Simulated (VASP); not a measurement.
The system is SnSO, a slab with vacuum.

```
CELL_PARAMETERS angstrom
3.42727 0.00000 0.00000
-1.71363 2.96810 0.00000
0.00000 0.00000 29.11079
ATOMIC_POSITIONS crystal
Sn 0.00000 0.00000 0.31604
O 0.33333 0.66667 0.34767
S 0.66667 0.33333 0.26378
```

Base run:

| Quantity | Value |
| --- | --- |
| Program | VASP 6.6.1 |
| Functional | HSE06 |
| Potentials or basis | VASP PAW PBE potentials, release 64 (Sn_d, O, S) |
| Cutoff | 520 eV |
| k mesh | 6 × 6 × 1 |
| Occupations | gaussian, width 0.01 eV |
| Spin | no spin polarisation |

Its results: band gap on the k mesh 1.77 eV; largest force 0.198 eV/Å.

Problem. The run is repeated on the same cell with these changes: functional from HSE06 to PBEsol; further incar settings from ALGO = Normal; EDIFF = 1e-06; NBANDS = 20 to ALGO = Normal; EDIFF = 1e-06; NBANDS = 20; NELMDL = -8. What comes out?

Solution. Band gap on the k mesh 0.81 eV; largest force 0.168 eV/Å.

Caveats: the PAW data sets were made with another functional, which shifts forces and pressure a little; spin-orbit coupling is left out, which moves the levels of the heavy elements.

Wall-clock times with 3 atoms in the input: PBEsol single point, 2 min on one MPI rank of Intel Xeon 8481C; HSE06 single point, 59 min on one MPI rank of Intel Xeon 8259CL. Launch command: `mpirun -np 1 vasp_std > vasp.out`. This isn't a like-for-like benchmark. The hosts were shared with other jobs, which can slow a run.
